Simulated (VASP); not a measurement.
A run of VASP 6.6.1:

INCAR

```
SYSTEM = KZr4As3
ALGO = Normal ; EDIFF = 1E-6
EDIFFG = -0.01 ; ENCUT = 600
GGA = PS ; IBRION = 2
ISIF = 3 ; ISMEAR = -1
LASPH = .TRUE. ; LCHARG = .FALSE.
LREAL = .FALSE. ; LWAVE = .FALSE.
NELM = 60 ; NSW = 60
PREC = Accurate ; SIGMA = 0.1
```

KPOINTS

```
k-points
0
G
  5 5 5
  0 0 0
```

Contents of POSCAR:

```
KZr4As3
1.0
    2.1532910000      3.7296040000      0.0000000000
   -2.1532910000      3.7296040000      0.0000000000
    0.0000000000     -2.4864030000     11.5287810000
Zr As K
4 3 1
Direct
    0.0891800000      0.0891800000      0.2675400000
    0.9108200000      0.9108200000      0.7324600000
    0.3014100000      0.3014100000      0.9042300000
    0.6985900000      0.6985900000      0.0957700000
    0.2277500000      0.2277500000      0.6832500000
    0.7722500000      0.7722500000      0.3167500000
    0.0000000000      0.0000000000      0.0000000000
    0.5000000000      0.5000000000      0.5000000000
```

Potentials or basis: VASP PAW PBE potentials, release 64 (Zr_sv, As, K_sv).

Command:

```sh
$ cat potpaw_PBE.64/Zr_sv/POTCAR potpaw_PBE.64/As/POTCAR potpaw_PBE.64/K_sv/POTCAR > POTCAR
$ mpirun -np 1 vasp_std > vasp.out
```

Hardware: 1 thread of AMD EPYC 7R13 Processor (Zen 3), with other jobs on the host.

**Question.** How long does it take, and how much memory?

**Answer.** It took 59 min on 1 thread of AMD EPYC 7R13 Processor (Zen 3), on a shared host, peak memory 0.44 GiB. Counts: scf iterations 171, k points 19, ion steps 21.
